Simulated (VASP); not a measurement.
# B (R-3m) in VASP: a series of runs, part 2 of 2

VASP 6.6.1. The steps go on from the part before.

### 3 Single point, HSE06

File POSCAR:

```
B
1.0
    2.4494057263      1.4141650555      4.1712016533
   -2.4494057263      1.4141650555      4.1712016533
    0.0000000000     -2.8283301109      4.1712016533
B
12
Direct
    0.0098644462      0.6544314414      0.0098644462
    0.0098644462      0.0098644462      0.6544314414
    0.6544314414      0.0098644462      0.0098644462
    0.3455685586      0.9901355538      0.9901355538
    0.9901355538      0.3455685586      0.9901355538
    0.9901355538      0.9901355538      0.3455685586
    0.2204984653      0.6317585049      0.2204984653
    0.2204984653      0.2204984653      0.6317585049
    0.6317585049      0.2204984653      0.2204984653
    0.3682414951      0.7795015347      0.7795015347
    0.7795015347      0.3682414951      0.7795015347
    0.7795015347      0.7795015347      0.3682414951
```

File INCAR.step1:

```
ALGO     = Normal         # electronic algorithm
EDIFF    = 1E-5           # SCF threshold, eV
ENCUT    = 520            # plane-wave cutoff, eV
GGA      = PE             # functional
ISIF     = 2              # what is computed and relaxed
ISMEAR   = 0              # smearing method
KPAR     = 4            
LASPH    = True           # aspherical terms in the spheres
LCHARG   = False          # write CHGCAR
LREAL    = False          # projectors in reciprocal space
LWAVE    = True           # write WAVECAR
NBANDS   = 30             # bands
NELM     = 100            # most SCF steps
PREC     = Accurate       # precision mode
SIGMA    = 0.01           # smearing width, eV
```

File INCAR.step2:

```
ALGO     = Normal         # electronic algorithm
EDIFF    = 1E-7           # SCF threshold, eV
ENCUT    = 520            # plane-wave cutoff, eV
GGA      = PE             # functional
HFSCREEN = 0.2079         # screening, 1/A
ISIF     = 2              # what is computed and relaxed
ISMEAR   = 0              # smearing method
ISTART   = 1            
KPAR     = 4            
LASPH    = True           # aspherical terms in the spheres
LCHARG   = False          # write CHGCAR
LHFCALC  = True           # exact exchange
LREAL    = False          # projectors in reciprocal space
LWAVE    = False          # write WAVECAR
NBANDS   = 30             # bands
NELM     = 100            # most SCF steps
PREC     = Accurate       # precision mode
PRECFOCK = Fast         
SIGMA    = 0.01           # smearing width, eV
```

File KPOINTS:

```
k-points
0
Gamma
  4 4 4
```

Potentials or basis: VASP PAW PBE potentials, release 64 (B).

The run is started by

```
$ cat potpaw_PBE.64/B/POTCAR > POTCAR
$ cp INCAR.step1 INCAR
$ mpirun -np 4 vasp_std > vasp.out
$ cp INCAR.step2 INCAR
$ mpirun -np 4 vasp_std > vasp.out
```

OUTCAR:

```text
EDIFF = 1E-7
   ENCUT = 520
   GGA = PE
   HFSCREEN = 0.2079
   ISIF = 2
   ISMEAR = 0
   ISTART = 1
   LASPH = True
   LHFCALC = True
   LREAL = False
   NELM = 100
   PREC = Accurate
   PRECFOCK = Fast

 ion  position               nearest neighbor table
   1  0.010  0.654  0.010-   5 1.67   3 1.74   2 1.74   7 1.79  12 1.80  10 1.80
   2  0.010  0.010  0.654-   6 1.67   3 1.74   1 1.74   8 1.79  10 1.80  11 1.80
   3  0.654  0.010  0.010-   4 1.67   1 1.74   2 1.74   9 1.79  12 1.80  11 1.80
   4  0.346  0.990  0.990-   3 1.67   5 1.74   6 1.74  10 1.79   8 1.80   7 1.80
   5  0.990  0.346  0.990-   1 1.67   4 1.74   6 1.74  11 1.79   8 1.80   9 1.80
   6  0.990  0.990  0.346-   2 1.67   4 1.74   5 1.74  12 1.79   9 1.80   7 1.80
   7  0.220  0.632  0.220-  12 1.77  10 1.77   1 1.79   6 1.80   4 1.80   9 2.01   8 2.01
   8  0.220  0.220  0.632-  10 1.77  11 1.77   2 1.79   4 1.80   5 1.80   7 2.01   9 2.01
   9  0.632  0.220  0.220-  12 1.77  11 1.77   3 1.79   6 1.80   5 1.80   7 2.01   8 2.01
  10  0.368  0.780  0.780-   8 1.77   7 1.77   4 1.79   2 1.80   1 1.80  11 2.01  12 2.01
  11  0.780  0.368  0.780-   8 1.77   9 1.77   5 1.79   2 1.80   3 1.80  10 2.01  12 2.01
  12  0.780  0.780  0.368-   7 1.77   9 1.77   6 1.79   3 1.80   1 1.80  10 2.01  11 2.01

  LATTYP: Found a trigonal (rhomboedric) cell.
 ALAT       =     5.0396799947
 COS(alpha) =     0.5275612284

  Lattice vectors:

 A1 = (   2.4494057263,   1.4141650555,   4.1712016533)
 A2 = (  -2.4494057263,   1.4141650555,   4.1712016533)
 A3 = (   0.0000000000,  -2.8283301109,   4.1712016533)

Analysis of symmetry for initial positions (statically):
=====================================================================
 Subroutine PRICEL returns:
 Original cell was already a primitive cell.

 Routine SETGRP: Setting up the symmetry group for a
 trigonal (rhombohedral) supercell.

 Subroutine GETGRP returns: Found 12 space group operations
 (whereof 12 operations were pure point group operations)
 out of a pool of 12 trial point group operations.

The static configuration has the point symmetry D_3d.

Analysis of symmetry for dynamics (positions and initial velocities):
=====================================================================
 Subroutine PRICEL returns:
 Original cell was already a primitive cell.

 Routine SETGRP: Setting up the symmetry group for a
 trigonal (rhombohedral) supercell.

 Subroutine GETGRP returns: Found 12 space group operations
 (whereof 12 operations were pure point group operations)
 out of a pool of 12 trial point group operations.

The dynamic configuration has the point symmetry D_3d.

 Subroutine INISYM returns: Found 12 space group operations
 (whereof 12 operations are pure point group operations),
 and found     1 'primitive' translations

----------------------------------------------------------------------------------------

                                     Primitive cell
[... 85 lines left out ...]
   dimension x,y,z NGXF=    80 NGYF=   80 NGZF=   80
   ions per type =              12
   NGX,Y,Z   is equivalent  to a cutoff of  13.19, 13.19, 13.19 a.u.
   NGXF,Y,Z  is equivalent  to a cutoff of  26.39, 26.39, 26.39 a.u.
 SYSTEM =  unknown system
   PREC   = accura    normal or accurate (medium, high low for compatibility)
   ISTART =      1    job   : 0-new  1-cont  2-samecut
   ICHARG =      0    charge: 1-file 2-atom 10-const
   ISPIN  =      1    spin polarized calculation?
   LNONCOLLINEAR =      F non collinear calculations
   LSORBIT =      F    spin-orbit coupling
   LASPH  =      T    aspherical Exc in radial PAW
   ENCUT  =  520.0 eV  38.22 Ry    6.18 a.u.   9.37  9.37  9.37*2*pi/ulx,y,z
   NELM   =    100;   NELMIN=  2; NELMDL=  0     # of ELM steps
   EDIFF  = 0.1E-06   stopping-criterion for ELM
   LREAL  =      F    real-space projection
   EDIFFG = 0.1E-05   stopping-criterion for IOM
   NSW    =      0    number of steps for IOM
   IBRION =     -1    ionic relax: 0-MD 1-quasi-New 2-CG
   NFREE  =      0    steps in history (QN), initial steepest desc. (CG)
   ISIF   =      2    stress and relaxation
   ISYM   =      3    0-nonsym 1-usesym 2-fastsym
   POTIM  = 0.5000    time-step for ionic-motion
   TEBEG  =    0.0;   TEEND  =   0.0 temperature during run
   PSTRESS=    0.0 pullay stress
   NELECT =      36.0000    total number of electrons
   NUPDOWN=      -1.0000    fix difference up-down
   EMIN   =  10.00;   EMAX   =-10.00  energy-range for DOS
   EFERMI =   0.00;   METHOD = LEGACY
   ISMEAR =     0;   SIGMA  =   0.01  broadening in eV -4-tet -1-fermi 0-gaus
   EFERMI_NEDOS =   21; number of points for ismear=-14 and -15
   IALGO  =     38    algorithm
   IMIX   =      1    mixing-type and parameters
     AMIX     =   0.40;   BMIX     =  1.00
     AMIX_MAG =   1.60;   BMIX_MAG =  1.00
  volume/ion in A,a.u.               =       7.22        48.75
  Fermi-wavevector in a.u.,A,eV,Ry     =   1.221381  2.308076 20.296792  1.491772
  Thomas-Fermi vector in A             =   2.356566
   LORBIT       =      0    0 simple, 1 ext, 2 COOP (PROOUT), +10 PAW based schemes
   GGA     = PE    functional components
   LHFCALC =     T    Hartree Fock is set to
   PRECFOCK=fast      Normal, Fast or Accurate (Low or Medium for compatibility)
   ENCUT4O =  -1.0   cutoff for four orbital integrals eV
   NKREDX  =     1    reduce k-point grid by
   NKREDY  =     1    reduce k-point grid by
   NKREDZ  =     1    reduce k-point grid by
   AEXX    =    0.2500 exact exchange contribution
   HFSCREEN=    0.2079 screening length (either q_TF or 0.3 A-1)
   HFSCREENC=   0.2079 screening length for correlation (either q_TF or 0.3 A-1)
   ENCUTFOCK=  -1.0 apply spherical cutoff to Coloumb kernel
   IVDW    =     0    specifies the selected vdW correction
   LEPSILON=     F    determine dielectric tensor
   LRPA    =     F    only Hartree local field effects (RPA)
 non-spin polarized calculation
 Gauss-broadening in eV      SIGMA  =   0.01
  energy-cutoff  :      520.00
  volume of cell :       86.69
 maximum number of plane-waves:      2367
 NGX is ok and might be reduce to    40

 number of electron      36.0000000 magnetization

 Free energy of the ion-electron system (eV)
  ---------------------------------------------------
  ext. energy  EPLUGINS =         0.00000000
  ---------------------------------------------------
  free energy    TOTEN  =       -88.96931725 eV

  energy without entropy =      -88.96931725  energy(sigma->0) =      -88.96931725

 E-fermi :   5.6452     XC(G=0):  -9.5021

 val. band max:        5.5507385558   @ k =   0.5000   0.5000   0.5000
 cond. band min:       7.6504754553   @ k =   0.0000   0.0000   0.0000
 fundamental gap:      2.0997368995
 Fermi energy:         5.6452472633

 k-point     1 :       0.0000    0.0000    0.0000
  band No.  band energies     occupation
      1     -12.4639      2.00000
      2      -6.1645      2.00000
      3      -5.8805      2.00000
      4      -5.8805      2.00000
      5      -4.5126      2.00000
      6      -3.8715      2.00000
[... 418 lines left out ...]
     29      14.7976      0.00000
     30      16.6558      0.00000

------------------------ aborting loop because EDIFF is reached ----------------------------------------

  FORCE on cell =-STRESS in cart. coord.  units (eV):
  Direction    XX          YY          ZZ          XY          YZ          ZX
  --------------------------------------------------------------------------------------
  -------------------------------------------------------------------------------------
  Total       -1.3013945     -1.3013945     -0.7451730      0.0000000     -0.0000000     -0.0000000
  in kB      -24.0517284    -24.0517284    -13.7719180      0.0000000     -0.0000000     -0.0000000
  external PRESSURE =     -20.6251250 kB  Pullay stress =       0.0000000 kB

 VOLUME and BASIS-vectors are now :
 -----------------------------------------------------------------------------
  energy-cutoff  :      520.00
  volume of cell :       86.69
      direct lattice vectors                 reciprocal lattice vectors
     2.449405726  1.414165056  4.171201653     0.204131147  0.117855173  0.079913023
    -2.449405726  1.414165056  4.171201653    -0.204131147  0.117855173  0.079913023
     0.000000000 -2.828330111  4.171201653     0.000000000 -0.235710345  0.079913023

 POSITION                                       TOTAL-FORCE (eV/Angst)
 -----------------------------------------------------------------------------------
     -1.57881      0.91152      2.81206         0.001210     -0.000698      0.045679
      0.00000     -1.82305      2.81206         0.000000      0.001397      0.045679
      1.57881      0.91152      2.81206        -0.001210     -0.000698      0.045679
     -1.57881     -0.91152      9.70155         0.001210      0.000698     -0.045679
      1.57881     -0.91152      9.70155        -0.001210      0.000698     -0.045679
      0.00000      1.82305      9.70155         0.000000     -0.001397     -0.045679
     -1.00734      0.58159      4.47468         0.010359     -0.005981     -0.013424
      0.00000     -1.16318      4.47468         0.000000      0.011961     -0.013424
      1.00734      0.58159      4.47468        -0.010359     -0.005981     -0.013424
     -1.00734     -0.58159      8.03893         0.010359      0.005981      0.013424
      1.00734     -0.58159      8.03893        -0.010359      0.005981      0.013424
      0.00000      1.16318      8.03893         0.000000     -0.011961      0.013424
 -----------------------------------------------------------------------------------
    total drift:                               -0.000000     -0.000000     -0.000000

  FREE ENERGIE OF THE ION-ELECTRON SYSTEM (eV)
  ---------------------------------------------------
  free  energy   TOTEN  =       -88.9693172497 eV

  energy  without entropy=      -88.9693172497  energy(sigma->0) =      -88.96931725
```

Wall time 16 min (4 MPI ranks of Oxide Virtual Turin-like, shared host); peak memory 0.32 GiB.

What came out:

```yaml
Free_energy: -88.9693 eV
Pressure: -2.1 GPa
Largest_force: 0.046 eV/Å
Band_gap_on_the_k_mesh: 2.10 eV (least direct gap 2.50 eV)
```

Forces in eV/Å, atoms in the order of the input:
```
B    0.001 -0.001  0.046
B    0.000  0.001  0.046
B   -0.001 -0.001  0.046
B    0.001  0.001 -0.046
B   -0.001  0.001 -0.046
B    0.000 -0.001 -0.046
B    0.010 -0.006 -0.013
B    0.000  0.012 -0.013
B   -0.010 -0.006 -0.013
B    0.010  0.006  0.013
B   -0.010  0.006  0.013
B    0.000 -0.012  0.013
```

Levels at points of the mesh, in eV from the valence-band top:
| k point | band 16 | band 17 | band 18 | band 19 | band 20 | band 21 |
| --- | --- | --- | --- | --- | --- | --- |
| (0.00, 0.00, 0.00) | -1.12 | -1.12 | -0.40 | 2.10 | 5.65 | 5.65 |
| (0.50, 0.00, 0.00) | -2.21 | -1.84 | -0.85 | 2.64 | 4.17 | 4.56 |
| (0.50, 0.50, 0.00) | -2.95 | -2.33 | -2.19 | 2.15 | 3.46 | 3.75 |
| (0.50, 0.50, 0.50) | -2.01 | -2.01 | 0.00 | 3.47 | 3.61 | 3.61 |

Caveat: the PAW data sets were made with another functional, which shifts forces and pressure a little. A k mesh can miss the band edges.
